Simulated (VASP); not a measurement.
# Mo (Fmmm) in VASP: single point with PBEsol

Aim: the single point of Mo with PBEsol.

Everything below comes from runs of VASP 6.6.1. Logs are shortened: lines on timing, memory, paths and dates and some standing lists are left out, and cuts for length are marked.

## 1. The cell of the first run

Symmetry: Fmmm, No. 69, orthorhombic system. Conventional cell: a = 3.142 Å, b = 4.443 Å, c = 17.774 Å, α = 90.00°, β = 90.00°, γ = 90.00°. Within 2.9 Å of Mo (site symmetry mm2) lie 7 Mo at 2.22 to 2.72 Å. Within 3.6 Å of Mo (site symmetry mm2) lie 14 Mo at 2.72 to 3.14 Å.

## 2. Single point, PBEsol (the part above a cut slid along it)

INCAR

```
SYSTEM = Mo
PREC = Accurate
ENCUT = 520
EDIFF = 1E-6
ISMEAR = 0
SIGMA = 0.15
LREAL = .FALSE.
LASPH = .TRUE.
NELM = 60
ALGO = Fast
ISIF = 2
LWAVE = .FALSE.
LCHARG = .FALSE.
GGA = PS
NBANDS = 36
ISYM = 0
KPAR = 4
```

KPOINTS

```
regular mesh
0
G
  18 18 6
  0 0 0
```

POSCAR

```
Mo
1.0
   -1.5710000000      1.5710000000     -1.5710000000
   -1.5710000000     -1.5710000000      1.5710000000
    0.0000000000      7.8550000000      4.7130000000
Mo
4
Direct
   -0.4375000000      0.4375000000      0.8750000000
    0.4375000000      0.5625000000      0.1250000000
   -0.1875000000      0.1875000000      0.3750000000
    0.1875000000      0.8125000000      0.6250000000
```

Potentials or basis: VASP PAW PBE potentials, release 64 (Mo_sv).

On the command line:

```
> cat potpaw_PBE.64/Mo_sv/POTCAR > POTCAR
> mpirun -np 4 vasp_std > vasp.out
```

OUTCAR:

```text
SYSTEM = Mo
   PREC = Accurate
   ENCUT = 520
   EDIFF = 1E-6
   ISMEAR = 0
   LREAL = .FALSE.
   LASPH = .TRUE.
   NELM = 60
   ISIF = 2
   GGA = PS
   ISYM = 0

 ion  position               nearest neighbor table
   1  0.562  0.438  0.875-   2 2.22   4 2.72   4 2.72   4 3.14   4 3.14
   2  0.438  0.562  0.125-   1 2.22   3 2.72   3 2.72   3 3.14   3 3.14
   3  0.812  0.188  0.375-   2 2.72   4 2.72   2 2.72   4 2.72   4 3.14   2 3.14   4 3.14   2 3.14

   4  0.188  0.812  0.625-   3 2.72   1 2.72   3 2.72   1 2.72   1 3.14   3 3.14   3 3.14   1 3.14

IMPORTANT INFORMATION: All symmetrisations will be switched off!
NOSYMM: (Re-)initialisation of all symmetry stuff for point group C_1.

----------------------------------------------------------------------------------------

                                     Primitive cell

  volume of cell :      62.0367

  direct lattice vectors                    reciprocal lattice vectors
    -1.571000000  1.571000000 -1.571000000    -0.318268619  0.119350732 -0.198917887
    -1.571000000 -1.571000000  1.571000000    -0.318268619 -0.119350732  0.198917887
     0.000000000  7.855000000  4.713000000     0.000000000  0.079567155  0.079567155

  length of vectors
     2.721051819  2.721051819  9.160425427     0.393837322  0.393837322  0.112524949

  position of ions in fractional coordinates (direct lattice)
     0.562500000  0.437500000  0.875000000
     0.437500000  0.562500000  0.125000000
     0.812500000  0.187500000  0.375000000
     0.187500000  0.812500000  0.625000000

  ion indices of the primitive-cell ions
   primitive index   ion index
                 1           1
                 2           2
                 3           3
                 4           4

----------------------------------------------------------------------------------------

 KPOINTS: regular mesh

Automatic generation of k-mesh.
 Grid dimensions read from file:
 generate k-points for:   18   18    6

 Generating k-lattice:

  Cartesian coordinates                     Fractional coordinates (reciprocal lattice)
    -0.017681590  0.006630596 -0.011050994     0.055555556  0.000000000  0.000000000
    -0.017681590 -0.006630596  0.011050994     0.000000000  0.055555556  0.000000000
     0.000000000  0.013261192  0.013261192     0.000000000  0.000000000  0.166666667

  Length of vectors
     0.021879851  0.021879851  0.018754158

  Shift w.r.t. Gamma in fractional coordinates (k-lattice)
     0.000000000  0.000000000  0.000000000

 -----------------------------------------------------------------------------
|                                                                             |
|           W    W    AA    RRRRR   N    N  II  N    N   GGGG   !!!           |
|           W    W   A  A   R    R  NN   N  II  NN   N  G    G  !!!           |
|           W    W  A    A  R    R  N N  N  II  N N  N  G       !!!           |
|           W WW W  AAAAAA  RRRRR   N  N N  II  N  N N  G  GGG   !            |
|           WW  WW  A    A  R   R   N   NN  II  N   NN  G    G                |
|           W    W  A    A  R    R  N    N  II  N    N   GGGG   !!!           |
|                                                                             |
|     Your reciprocal lattice and k-lattice belong to different lattice       |
|     classes:                                                                |
|                                                                             |
|        The reciprocal lattice is body-centered orthorhombic,                |
|        whereas your k-lattice is base-centered monoclinic.                  |
|                                                                             |
|     Results are often still useful ...                                      |
|                                                                             |
 -----------------------------------------------------------------------------

 WARNING: IBZKPT: internal override: KBLOWUP is changed to .FALSE.
      ... skipping the blow-up phase ...

 Subroutine IBZKPT returns following result:
 ===========================================

 Found    976 irreducible k-points:

 Following reciprocal coordinates:
            Coordinates               Weight
  0.000000  0.000000  0.000000      1.000000
  0.055556  0.000000 -0.000000      2.000000
  0.111111  0.000000 -0.000000      2.000000
  0.166667 -0.000000  0.000000      2.000000
  0.222222  0.000000 -0.000000      2.000000
  0.277778  0.000000  0.000000      2.000000
[... 16 lines left out ...]
 -0.333333  0.055556 -0.000000      2.000000
 -0.277778  0.055556  0.000000      2.000000
 [... further k-points ...]
   k-points           NKPTS =    976   k-points in BZ     NKDIM =    976   number of bands    NBANDS=     36
   number of dos      NEDOS =    301   number of ions     NIONS =      4
   total plane-waves  NPLWV =  28000
   dimension x,y,z NGX =    20 NGY =   20 NGZ =   70
   dimension x,y,z NGXF=    40 NGYF=   40 NGZF=  140
   ions per type =               4
   NGX,Y,Z   is equivalent  to a cutoff of  12.22, 12.22, 12.70 a.u.
   NGXF,Y,Z  is equivalent  to a cutoff of  24.44, 24.44, 25.41 a.u.
 SYSTEM =  Mo
   PREC   = accura    normal or accurate (medium, high low for compatibility)
   ISTART =      0    job   : 0-new  1-cont  2-samecut
   ICHARG =      2    charge: 1-file 2-atom 10-const
   ISPIN  =      1    spin polarized calculation?
   LNONCOLLINEAR =      F non collinear calculations
   LSORBIT =      F    spin-orbit coupling
   LASPH  =      T    aspherical Exc in radial PAW
   ENCUT  =  520.0 eV  38.22 Ry    6.18 a.u.   5.06  5.06 17.03*2*pi/ulx,y,z
   NELM   =     60;   NELMIN=  2; NELMDL= -5     # of ELM steps
   EDIFF  = 0.1E-05   stopping-criterion for ELM
   LREAL  =      F    real-space projection
   EDIFFG = 0.1E-04   stopping-criterion for IOM
   NSW    =      0    number of steps for IOM
   IBRION =     -1    ionic relax: 0-MD 1-quasi-New 2-CG
   NFREE  =      0    steps in history (QN), initial steepest desc. (CG)
   ISIF   =      2    stress and relaxation
   ISYM   =      0    0-nonsym 1-usesym 2-fastsym
   POTIM  = 0.5000    time-step for ionic-motion
   TEBEG  =    0.0;   TEEND  =   0.0 temperature during run
   PSTRESS=    0.0 pullay stress
   NELECT =      56.0000    total number of electrons
   NUPDOWN=      -1.0000    fix difference up-down
   EMIN   =  10.00;   EMAX   =-10.00  energy-range for DOS
   EFERMI =   0.00;   METHOD = LEGACY
   ISMEAR =     0;   SIGMA  =   0.15  broadening in eV -4-tet -1-fermi 0-gaus
   EFERMI_NEDOS =   21; number of points for ismear=-14 and -15
   IALGO  =     68    algorithm
   IMIX   =      4    mixing-type and parameters
     AMIX     =   0.40;   BMIX     =  1.00
     AMIX_MAG =   1.60;   BMIX_MAG =  1.00
  volume/ion in A,a.u.               =      15.51       104.66
  Fermi-wavevector in a.u.,A,eV,Ry     =   1.582176  2.989878 34.059184  2.503279
  Thomas-Fermi vector in A             =   2.682139
   LORBIT       =      0    0 simple, 1 ext, 2 COOP (PROOUT), +10 PAW based schemes
   GGA     = PS    functional components
   LHFCALC =     F    Hartree Fock is set to
   AEXX    =    0.0000 exact exchange contribution
   IVDW    =     0    specifies the selected vdW correction
   LEPSILON=     F    determine dielectric tensor
   LRPA    =     F    only Hartree local field effects (RPA)
 non-spin polarized calculation
 RMM-DIIS sequential band-by-band and
 Gauss-broadening in eV      SIGMA  =   0.15
  energy-cutoff  :      520.00
  volume of cell :       62.04
 maximum number of plane-waves:      1696
   NGX = 11   NGY = 11   NGZ = 35

 number of electron      55.9999997 magnetization

 Free energy of the ion-electron system (eV)
  ---------------------------------------------------
  ext. energy  EPLUGINS =         0.00000000
  ---------------------------------------------------
  free energy    TOTEN  =       -45.59354444 eV

  energy without entropy =      -45.55743634  energy(sigma->0) =      -45.57549039

 E-fermi :  12.4662     XC(G=0): -13.5259

 val. band max:       12.4638611686   @ k =   0.0556  -0.0556   0.1667
 cond. band min:      12.4682025416   @ k =  -0.1111   0.2222   0.1667
 fundamental gap:      0.0043413730
 Fermi energy:        12.4662457535

 k-point     1 :       0.0000    0.0000    0.0000
  band No.  band energies     occupation
      1     -48.6477      2.00000
      2     -48.4929      2.00000
      3     -48.4590      2.00000
      4     -47.9943      2.00000
      5     -23.8545      2.00000
      6     -22.9127      2.00000
[... 28 lines left out ...]
     35      14.3196      0.00000
     36      14.5113      0.00000

 k-point     2 :       0.0556    0.0000   -0.0000
  band No.  band energies     occupation
      1     -48.6419      2.00000
      2     -48.4903      2.00000
      3     -48.4546      2.00000
      4     -47.9906      2.00000
      5     -23.8457      2.00000
      6     -22.9173      2.00000
[... 28 lines left out ...]
     35      14.2421      0.00000
     36      14.5276      0.00000

 k-point     3 :       0.1111    0.0000   -0.0000
  band No.  band energies     occupation
      1     -48.6251      2.00000
      2     -48.4825      2.00000
      3     -48.4423      2.00000
      4     -47.9799      2.00000
      5     -23.8204      2.00000
      6     -22.9310      2.00000
[... 28 lines left out ...]
     35      14.1767      0.00000
     36      14.5459      0.00000
[... 742 lines left out ...]
 k-point    23 :      -0.3333    0.0556   -0.0000
  band No.  band energies     occupation
      1     -48.5000      2.00000
      2     -48.4193      2.00000
      3     -48.3597      2.00000
      4     -47.8994      2.00000
      5     -23.6734      2.00000
      6     -23.0839      2.00000
[... 28 lines left out ...]
     35      15.0260      0.00000
     36      15.2411      0.00000

 k-point    24 :      -0.2778    0.0556    0.0000
  band No.  band energies     occupation
      1     -48.5362      2.00000
      2     -48.4367      2.00000
      3     -48.3774      2.00000
      4     -47.9203      2.00000
      5     -23.7059      2.00000
      6     -23.0156      2.00000
[... 28 lines left out ...]
     35      14.5490      0.00000
     36      14.8868      0.00000

 [... further k-points ...]

------------------------ aborting loop because EDIFF is reached ----------------------------------------

  FORCE on cell =-STRESS in cart. coord.  units (eV):
  Direction    XX          YY          ZZ          XY          YZ          ZX
  --------------------------------------------------------------------------------------
  -------------------------------------------------------------------------------------
  Total       -0.3080392      3.0357694      3.0413643      0.0000203      1.8005107      0.0000115
  in kB       -7.9555100     78.4026641     78.5471606      0.0005234     46.5005136      0.0002981
  external PRESSURE =      49.6647716 kB  Pullay stress =       0.0000000 kB

 VOLUME and BASIS-vectors are now :
 -----------------------------------------------------------------------------
  energy-cutoff  :      520.00
  volume of cell :       62.04
      direct lattice vectors                 reciprocal lattice vectors
    -1.571000000  1.571000000 -1.571000000    -0.318268619  0.119350732 -0.198917887
    -1.571000000 -1.571000000  1.571000000    -0.318268619 -0.119350732  0.198917887
     0.000000000  7.855000000  4.713000000     0.000000000  0.079567155  0.079567155

 POSITION                                       TOTAL-FORCE (eV/Angst)
 -----------------------------------------------------------------------------------
     -1.57100      7.06950      3.92750        -0.000005     -1.888838     -1.888823
     -1.57100      0.78550      0.78550         0.000006      1.888984      1.888968
     -1.57100      3.92750      0.78550        -0.000002      0.110755      0.109814
     -1.57100      3.92750      3.92750         0.000002     -0.110901     -0.109959
 -----------------------------------------------------------------------------------
    total drift:                               -0.000003      0.000083      0.000088

  FREE ENERGIE OF THE ION-ELECTRON SYSTEM (eV)
  ---------------------------------------------------
  free  energy   TOTEN  =       -45.5935444421 eV

  energy  without entropy=      -45.5574363383  energy(sigma->0) =      -45.57549039
```

Run time: 18 min. Hardware: 4 MPI ranks of Oxide Virtual Turin-like, shared host; peak memory 1.4 GiB.

What came out:

```
Free energy            : -45.5935 eV
Pressure               : 5.0 GPa
Largest force          : 2.671 eV/Å
Band gap on the k mesh : zero (bands 28 and 29 overlap by 2.66 eV)
```

Forces in eV/Å, atoms in the order of the input:
```
Mo   0.000 -1.889 -1.889
Mo   0.000  1.889  1.889
Mo   0.000  0.111  0.110
Mo   0.000 -0.111 -0.110
```

Caveat: the cell differs from its parent crystal (the part above a cut slid along it); the stress differs along the axes, from -1 to 8 GPa; the PAW data sets were made with another functional, which shifts forces and pressure a little.
